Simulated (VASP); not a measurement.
# C (P6_3/mmc) in VASP: notebook, part 2 of 2

VASP 6.6.1.

## 3. Single point, RPBE (12.36 Å³/atom)

This run uses another cell than the first one, of 12.36 Å³/atom.

INCAR

```
PREC = Accurate ; ENCUT = 600
EDIFF = 1E-6 ; ISMEAR = -1
SIGMA = 0.1 ; LREAL = False
LASPH = True ; NELM = 120
ALGO = Normal ; ISIF = 2
LWAVE = False ; LCHARG = False
GGA = RP ; NBANDS = 11
GGA_COMPAT = False
```

KPOINTS

```
regular mesh
0
Gamma
  23 23 4
```

POSCAR

```
C
1.0
    1.7556730805      0.0000000000      0.0000000000
   -0.8778365402      1.5204574885      0.0000000000
    0.0000000000      0.0000000000      9.2614141621
C
2
Direct
    0.3333333333      0.6666666667      0.2500000000
    0.6666666667      0.3333333333      0.7500000000
```

Potentials or basis: VASP PAW PBE potentials, release 64 (C).

Started as:

```console
$ cat potpaw_PBE.64/C/POTCAR > POTCAR
$ mpirun -np 1 vasp_std > vasp.out
```

OUTCAR:

```text
PREC = Accurate
   ENCUT = 600
   EDIFF = 1E-6
   ISMEAR = -1
   LREAL = False
   LASPH = True
   NELM = 120
   ISIF = 2
   GGA = RP

 ion  position               nearest neighbor table
   1  0.333  0.667  0.250-
   2  0.667  0.333  0.750-

  LATTYP: Found a hexagonal cell.
 ALAT       =     1.7556730805
 C/A-ratio  =     5.2751359379

  Lattice vectors:

 A1 = (   1.7556730805,   0.0000000000,   0.0000000000)
 A2 = (  -0.8778365402,   1.5204574885,   0.0000000000)
 A3 = (   0.0000000000,   0.0000000000,   9.2614141621)

Analysis of symmetry for initial positions (statically):
=====================================================================
 Subroutine PRICEL returns:
 Original cell was already a primitive cell.

 Routine SETGRP: Setting up the symmetry group for a
 hexagonal supercell.

 Subroutine GETGRP returns: Found 24 space group operations
 (whereof 12 operations were pure point group operations)
 out of a pool of 24 trial point group operations.

The static configuration has the point symmetry D_3d.
 The point group associated with its full space group is D_6h.

Analysis of symmetry for dynamics (positions and initial velocities):
=====================================================================
 Subroutine PRICEL returns:
 Original cell was already a primitive cell.

 Routine SETGRP: Setting up the symmetry group for a
 hexagonal supercell.

 Subroutine GETGRP returns: Found 24 space group operations
 (whereof 12 operations were pure point group operations)
 out of a pool of 24 trial point group operations.

The dynamic configuration has the point symmetry D_3d.
 The point group associated with its full space group is D_6h.

 Subroutine INISYM returns: Found 24 space group operations
 (whereof 12 operations are pure point group operations),
 and found     1 'primitive' translations

----------------------------------------------------------------------------------------

                                     Primitive cell

  volume of cell :      24.7227

  direct lattice vectors                    reciprocal lattice vectors
     1.755673081  0.000000000  0.000000000     0.569582123  0.328848392  0.000000000
    -0.877836540  1.520457488  0.000000000     0.000000000  0.657696784  0.000000000
     0.000000000  0.000000000  9.261414162     0.000000000  0.000000000  0.107974871

  length of vectors
     1.755673081  1.755673081  9.261414162     0.657696784  0.657696784  0.107974871

  position of ions in fractional coordinates (direct lattice)
     0.333333333  0.666666667  0.250000000
     0.666666667  0.333333333  0.750000000

  ion indices of the primitive-cell ions
   primitive index   ion index
                 1           1
                 2           2

----------------------------------------------------------------------------------------

 KPOINTS: regular mesh

Automatic generation of k-mesh.
 Grid dimensions read from file:
 generate k-points for:   23   23    4

 Generating k-lattice:

  Cartesian coordinates                     Fractional coordinates (reciprocal lattice)
     0.024764440  0.014297756  0.000000000     0.043478261 -0.000000000  0.000000000
     0.000000000  0.028595512  0.000000000     0.000000000  0.043478261  0.000000000
     0.000000000  0.000000000  0.026993718     0.000000000  0.000000000  0.250000000

  Length of vectors
     0.028595512  0.028595512  0.026993718

  Shift w.r.t. Gamma in fractional coordinates (k-lattice)
     0.000000000  0.000000000  0.000000000

 Subroutine IBZKPT returns following result:
 ===========================================

 Found    168 irreducible k-points:

 Following reciprocal coordinates:
            Coordinates               Weight
  0.000000  0.000000  0.000000      1.000000
  0.043478  0.000000  0.000000      6.000000
  0.086957  0.000000  0.000000      6.000000
  0.130435  0.000000  0.000000      6.000000
  0.173913  0.000000  0.000000      6.000000
  0.217391  0.000000  0.000000      6.000000
[... 16 lines left out ...]
  0.478261  0.043478  0.000000      6.000000
  0.086957  0.086957  0.000000      6.000000
 [... further k-points ...]
   k-points           NKPTS =    168   k-points in BZ     NKDIM =    168   number of bands    NBANDS=     11
   number of dos      NEDOS =    301   number of ions     NIONS =      2
   total plane-waves  NPLWV =  15680
   dimension x,y,z NGX =    14 NGY =   14 NGZ =   80
   dimension x,y,z NGXF=    28 NGYF=   28 NGZF=  160
   ions per type =               2
   NGX,Y,Z   is equivalent  to a cutoff of  13.26, 13.26, 14.36 a.u.
   NGXF,Y,Z  is equivalent  to a cutoff of  26.51, 26.51, 28.72 a.u.
 SYSTEM =  unknown system
   PREC   = accura    normal or accurate (medium, high low for compatibility)
   ISTART =      0    job   : 0-new  1-cont  2-samecut
   ICHARG =      2    charge: 1-file 2-atom 10-const
   ISPIN  =      1    spin polarized calculation?
   LNONCOLLINEAR =      F non collinear calculations
   LSORBIT =      F    spin-orbit coupling
   LASPH  =      T    aspherical Exc in radial PAW
   ENCUT  =  600.0 eV  44.10 Ry    6.64 a.u.   3.51  3.51 18.50*2*pi/ulx,y,z
   NELM   =    120;   NELMIN=  2; NELMDL= -5     # of ELM steps
   EDIFF  = 0.1E-05   stopping-criterion for ELM
   LREAL  =      F    real-space projection
   EDIFFG = 0.1E-04   stopping-criterion for IOM
   NSW    =      0    number of steps for IOM
   IBRION =     -1    ionic relax: 0-MD 1-quasi-New 2-CG
   NFREE  =      0    steps in history (QN), initial steepest desc. (CG)
   ISIF   =      2    stress and relaxation
   ISYM   =      2    0-nonsym 1-usesym 2-fastsym
   POTIM  = 0.5000    time-step for ionic-motion
   TEBEG  =    0.0;   TEEND  =   0.0 temperature during run
   PSTRESS=    0.0 pullay stress
   NELECT =       8.0000    total number of electrons
   NUPDOWN=      -1.0000    fix difference up-down
   EMIN   =  10.00;   EMAX   =-10.00  energy-range for DOS
   EFERMI =   0.00;   METHOD = LEGACY
   ISMEAR =    -1;   SIGMA  =   0.10  broadening in eV -4-tet -1-fermi 0-gaus
   EFERMI_NEDOS =   21; number of points for ismear=-14 and -15
   IALGO  =     38    algorithm
   IMIX   =      4    mixing-type and parameters
     AMIX     =   0.40;   BMIX     =  1.00
     AMIX_MAG =   1.60;   BMIX_MAG =  1.00
  volume/ion in A,a.u.               =      12.36        83.42
  Fermi-wavevector in a.u.,A,eV,Ry     =   1.123931  2.123922 17.187171  1.263221
  Thomas-Fermi vector in A             =   2.260600
   LORBIT       =      0    0 simple, 1 ext, 2 COOP (PROOUT), +10 PAW based schemes
   GGA     = RP    functional components
   LHFCALC =     F    Hartree Fock is set to
   AEXX    =    0.0000 exact exchange contribution
   IVDW    =     0    specifies the selected vdW correction
   LEPSILON=     F    determine dielectric tensor
   LRPA    =     F    only Hartree local field effects (RPA)
 non-spin polarized calculation
  energy-cutoff  :      600.00
  volume of cell :       24.72
 maximum number of plane-waves:       853
 NGX is ok and might be reduce to    14

 number of electron       8.0000000 magnetization

 Free energy of the ion-electron system (eV)
  ---------------------------------------------------
  ext. energy  EPLUGINS =         0.00000000
  ---------------------------------------------------
  free energy    TOTEN  =        -9.83090876 eV

  energy without entropy =       -9.80584916  energy(sigma->0) =       -9.81837896

 E-fermi :   2.7163     XC(G=0):  -8.3443

 val. band max:        2.7124062609   @ k =   0.3043   0.1304   0.0000
 cond. band min:       2.7266314439   @ k =   0.3043   0.3043   0.0000
 fundamental gap:      0.0142251831
 Fermi energy:         2.7162717116

 k-point     1 :       0.0000    0.0000    0.0000
  band No.  band energies     occupation
      1     -17.7511      2.00000
      2     -17.7384      2.00000
      3      -5.2588      2.00000
      4      -5.0049      2.00000
      5       5.7826      0.00000
      6       8.6496      0.00000
      7      11.3332      0.00000
      8      17.5337      0.00000
      9      18.1206      0.00000
     10      18.1207      0.00000
     11      18.1208      0.00000
[... 309 lines left out ...]
 k-point    24 :       0.0870    0.0870    0.0000
  band No.  band energies     occupation
      1     -16.6293      2.00000
      2     -16.6177      2.00000
      3      -3.9426      2.00000
      4      -3.7003      2.00000
      5       7.1375      0.00000
      6      10.0229      0.00000
      7      12.1067      0.00000
      8      14.9028      0.00000
      9      15.6798      0.00000
     10      15.9397      0.00000
     11      15.9397      0.00000

 [... further k-points ...]

------------------------ aborting loop because EDIFF is reached ----------------------------------------

  FORCE on cell =-STRESS in cart. coord.  units (eV):
  Direction    XX          YY          ZZ          XY          YZ          ZX
  --------------------------------------------------------------------------------------
  -------------------------------------------------------------------------------------
  Total       -0.2681086     -0.2681086     -0.0059944     -0.0000000     -0.0000000      0.0000000
  in kB      -17.3750522    -17.3750522     -0.3884702     -0.0000000     -0.0000000      0.0000000
  external PRESSURE =     -11.7128582 kB  Pullay stress =       0.0000000 kB

 VOLUME and BASIS-vectors are now :
 -----------------------------------------------------------------------------
  energy-cutoff  :      600.00
  volume of cell :       24.72
      direct lattice vectors                 reciprocal lattice vectors
     1.755673081  0.000000000  0.000000000     0.569582123  0.328848392  0.000000000
    -0.877836540  1.520457488  0.000000000     0.000000000  0.657696784  0.000000000
     0.000000000  0.000000000  9.261414162     0.000000000  0.000000000  0.107974871

 POSITION                                       TOTAL-FORCE (eV/Angst)
 -----------------------------------------------------------------------------------
     -0.00000      1.01364      2.31535         0.000000      0.000000      0.000000
      0.87784      0.50682      6.94606        -0.000000     -0.000000      0.000000
 -----------------------------------------------------------------------------------
    total drift:                                0.000000     -0.000000      0.000000

  FREE ENERGIE OF THE ION-ELECTRON SYSTEM (eV)
  ---------------------------------------------------
  free  energy   TOTEN  =        -9.8309087551 eV

  energy  without entropy=       -9.8058491590  energy(sigma->0) =       -9.81837896
```

Wall time 61 s (1 thread of Intel Xeon (Emerald Rapids), shared host); peak memory 0.17 GiB.

What came out:

| Quantity | Value |
| --- | --- |
| Free energy | -9.8309 eV |
| Pressure | -1.2 GPa |
| Band gap on the k mesh | zero (bands 4 and 5 overlap by 1.04 eV) |

Levels at points of the mesh, in eV from the Fermi level:
```
           k point  band 1  band 2  band 3  band 4  band 5  band 6  band 7  band 8
(0.00, 0.00, 0.00)  -20.47  -20.45   -7.98   -7.72    3.07    5.93    8.62   14.82
(0.00, 0.00, 0.50)  -20.46  -20.46   -7.85   -7.85    4.09    4.09   11.63   11.63
```

Caveat: the PAW data sets were made with another functional, which shifts forces and pressure a little; this functional lacks dispersion, which binds layers or chains, so the pressure and a relaxed spacing across them are unreliable.

The gap in the log of VASP goes by the Fermi energy; the results here count the filled bands.